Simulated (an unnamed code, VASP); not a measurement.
Sn2TeSe: VASP beside the unnamed code

POSCAR

```
Sn2TeSe
1.0
    2.1464564721      1.2392572219      6.9787695656
   -2.1464564721      1.2392572219      6.9787695656
    0.0000000000     -2.4785144441      6.9787695655
Se Te Sn
1 1 2
Direct
    1.0000000000      0.0000000000      0.0000000000
    0.5000000000      0.5000000000      0.5000000000
    0.2555289085      0.2555289085      0.2555289085
    0.7444710915      0.7444710915      0.7444710915
```

Contents of INCAR.step1:

```
PREC = Accurate
ENCUT = 520
ISMEAR = -1
SIGMA = 0.02
LREAL = F
LASPH = T
NELM = 60
NBANDS = 28
GGA = PE
ALGO = Normal
EDIFF = 1E-4
LWAVE = T
LCHARG = F
```

INCAR.step2

```
PREC = Accurate
ENCUT = 520
EDIFF = 1E-6
ISMEAR = -1
SIGMA = 0.02
LREAL = F
LASPH = T
NELM = 60
ALGO = Normal
ISIF = 2
LWAVE = F
LCHARG = F
METAGGA = R2SCAN
LMIXTAU = T
NBANDS = 28
ISTART = 1
```

Contents of KPOINTS:

```
Automatic mesh
0
Gamma
  6 6 6
```

Input for the unnamed code:

```yaml
crystal:
  lattice:
    - [2.1464564721, 1.2392572219, 6.9787695656]
    - [-2.1464564721, 1.2392572219, 6.9787695656]
    - [0.0, -2.4785144441, 6.9787695655]
  atoms:
    - { symbol: Se, position: [1.0, 0.0, 0.0] }
    - { symbol: Te, position: [0.5, 0.5, 0.5] }
    - { symbol: Sn, position: [0.2555289085, 0.2555289085, 0.2555289085] }
    - { symbol: Sn, position: [0.7444710915, 0.7444710915, 0.7444710915] }
kpoints:
  mp_grid: { grid: [6, 6, 6] }
hamiltonian:
  xc: r2scan
scf:
  occupations: { method: fermi_dirac, width: 0.02 }
  n_extra_bands: 5
output:
  forces: true
  stress: true
  eigenvalues: true
```

Alike in both runs: task single point; functional r2SCAN; k mesh 6 × 6 × 6; occupations fermi-dirac, width 0.02 eV; no spin polarisation.

```csv
,VASP,unnamed code
version,VASP 6.6.1,unnamed code
potentials or method,"VASP PAW PBE potentials, release 64 (Se, Te, Sn_d)","plane waves, PAW"
plane-wave cutoff (eV),520,500
valence electrons in the cell,40,60
```

The unnamed code gave:

```
pressure (GPa)                                                : 3.4
traceless stress, the component that is largest in VASP (GPa) : -0.07
rms of the force components (eV/Å)                            : 0.010
```

**Question.** What did VASP give for the same quantities?

**Answer.** Pressure (GPa): 3.5; traceless stress, the component that is largest in VASP (GPa): -0.07; rms of the force components (eV/Å): 0.010.

VASP's potentials were made for PBE, not for r2SCAN. Atom by atom the forces differ by 0.001 eV/Å (rms over components). VASP's potentials hold 40 valence electrons a cell and the unnamed code's 60, so a difference there can come from the potentials and not from the codes.

Neither program's run includes spin-orbit coupling.

Run times:

|  | VASP | unnamed code |
| --- | --- | --- |
| wall time | not given | 6.1 s |
| run on | 1 core | 2 threads |
| processor | Intel Xeon 6975P-C (Granite Rapids) | Intel Xeon Platinum 8488C (Sapphire Rapids) |
| launch command | `mpirun -np 1 vasp_std > vasp.out` | `dft run input.yaml --threads 2 --pin off --max-ram 2764MiB --backend cpu --events-out ev --progress --plain --runs-dir out` |

Each time is that of a single run on a shared host, so it is rough. A run may also have computed things that aren't shown. The unnamed code was a development build. These times show the scale of the cost.
